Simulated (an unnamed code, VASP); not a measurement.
One calculation of Mg3SnO, two programs

INCAR

```
  PREC = Accurate
  ENCUT = 520
  EDIFF = 1E-7
  ISMEAR = -1
  SIGMA = 0.02
  LREAL = F
  LASPH = T
  NELM = 150
  ALGO = Normal
  ISIF = 2
  LWAVE = F
  LCHARG = F
  MAGMOM = 0 0 0 0 0 0 0 0 0 0 0 0 0 0 0
  LORBIT = 11
  LSORBIT = T
  GGA_COMPAT = F
  LORBMOM = T
  GGA = PE
  NBANDS = 41
```

KPOINTS

```
Automatic mesh
0
Gamma
  6 6 6
```

Contents of POSCAR:

```
Mg3SnO
1.0
    4.3451367225      0.0000000000      0.0000000000
    0.0000000000      4.3451367225      0.0000000000
    0.0000000000      0.0000000000      4.3451367225
Sn O Mg
1 1 3
Direct
    0.0000000000      0.0000000000      0.0000000000
    0.5000000000      0.5000000000      0.5000000000
    0.5000000000      0.5000000000      0.0000000000
    0.5000000000      0.0000000000      0.5000000000
    0.0000000000      0.5000000000      0.5000000000
```

Input for the unnamed code:

```yaml
crystal:
  lattice:
    - [4.3451367225, 0.0, 0.0]
    - [0.0, 4.3451367225, 0.0]
    - [0.0, 0.0, 4.3451367225]
  atoms:
    - { symbol: Sn, position: [0.0, 0.0, 0.0] }
    - { symbol: O, position: [0.5, 0.5, 0.5] }
    - { symbol: Mg, position: [0.5, 0.5, 0.0] }
    - { symbol: Mg, position: [0.5, 0.0, 0.5] }
    - { symbol: Mg, position: [0.0, 0.5, 0.5] }
kpoints:
  mp_grid: { grid: [6, 6, 6] }
  band_path:
    path:
      - [0.0, 0.0, 0.0]
      - [0.0, 0.5, 0.0]
      - [0.5, 0.5, 0.0]
      - [0.5, 0.5, 0.5]
      - [0.35, 0.5, 0.0]
      - [0.5, 0.5, 0.15]
    npoints: 1
hamiltonian:
  xc: pbe
scf:
  occupations: { method: fermi_dirac, width: 0.02 }
  n_extra_bands: 10
magnetization:
  noncollinear: true
  spin_orbit: true
output:
  forces: true
  stress: true
  eigenvalues: true
  write_density: true
  write_potential: true
  elf: true
  volumetric_format: npy
```

Alike in both runs: task single point; functional PBE; k mesh 6 × 6 × 6; occupations fermi-dirac, width 0.02 eV; non-collinear spin, spin-orbit coupling.

```csv
,VASP,unnamed code
version,VASP 6.6.1,unnamed code
potentials or method,"VASP PAW PBE potentials, release 64 (Sn_d, O, Mg)","plane waves, PAW"
plane-wave cutoff (eV),520,420
valence electrons in the cell,26,50
```

|  | VASP | unnamed code | unnamed code less VASP |
| --- | --- | --- | --- |
| pressure (GPa) | 2.0 | 2.3 | +0.31 |

VASP's potentials hold 26 valence electrons a cell and the unnamed code's 50, so a difference there can come from the potentials and not from the codes.

Cost of the runs:

|  | unnamed code | VASP |
| --- | --- | --- |
| wall time | 17 s | not given |
| run on | 2 threads | 1 core |
| processor | AMD EPYC 7R13 (Zen 3) | Intel Xeon 8259CL |
| GPUs | 1 NVIDIA H100 GPU | none |
| launch command | not recorded | `mpirun -np 1 vasp_ncl > vasp.out` |

Each run was timed once on a shared host, so it is rough. A run may also have computed things that aren't shown. The unnamed code was a development build.
